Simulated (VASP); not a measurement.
Bi:

```
Bi
1.0
     3.47657    0.00000    0.00000
    -1.73829    3.01080    0.00000
     0.00000    0.00000    5.75234
Bi
2
Cartesian
  0.0000 2.0072 1.4381
  1.7383 1.0036 4.3143
```

This isn't the form of Bi at room conditions, which is rhombohedral.

```yaml
Program: VASP 6.6.1
Task: relaxation of cell and atoms
Functional: PBEsol
Potentials_or_basis: VASP PAW PBE potentials, release 64 (Bi_d)
Cutoff: 500 eV
k_mesh: 8 × 8 × 5
Occupations: fermi-dirac, width 0.05 eV
Spin: no spin polarisation
```

At the start: pressure -0.2 GPa; volume 30.11 Å³/atom.

How do energy, volume and symmetry change on relaxing?

Over 13 steps the energy falls by 4.5 meV/atom and the volume is 30.14 Å³/atom (+0.1 %); space group P6_3/mmc (No. 194, to 0.1 Å) before and after.

The path:
```tsv
step	energy change (eV)	largest force (eV/Å)	pressure (GPa)	volume (Å³)
1	0.0000	0.0000	-0.16	60.21
2	-0.0008	0.0000	0.11	59.96
3	-0.0009	0.0000	0.22	59.85
4	-0.0010	0.0000	0.45	59.64
5	-0.0012	0.0000	0.46	59.65
6	-0.0023	0.0000	0.50	59.66
7	-0.0049	0.0000	0.58	59.67
8	-0.0074	0.0000	0.65	59.68
9	-0.0077	0.0000	0.63	59.68
10	-0.0077	0.0000	0.64	59.68
11	-0.0088	0.0000	0.01	60.32
12	-0.0088	0.0000	0.09	60.24
13	-0.0089	0.0000	0.05	60.27
```

Final structure:
```yaml
crystal:
  lattice:
    - [3.40910, 0.00000, 0.00000]
    - [-1.70455, 2.95236, 0.00000]
    - [0.00000, 0.00000, 5.98829]
  atoms:
    - { symbol: Bi, position: [0.33333, 0.66667, 0.25000] }
    - { symbol: Bi, position: [0.66667, 0.33333, 0.75000] }
```

Caveat: the PAW data sets were made with another functional, which shifts forces and pressure a little.

Cost: the PBEsol cell relaxation behind this (2 atoms in its input) took 3.7 min on one MPI rank of Intel Xeon (Emerald Rapids). Command: `mpirun -np 1 vasp_std > vasp.out`. The host was shared with other jobs, which can slow a run.
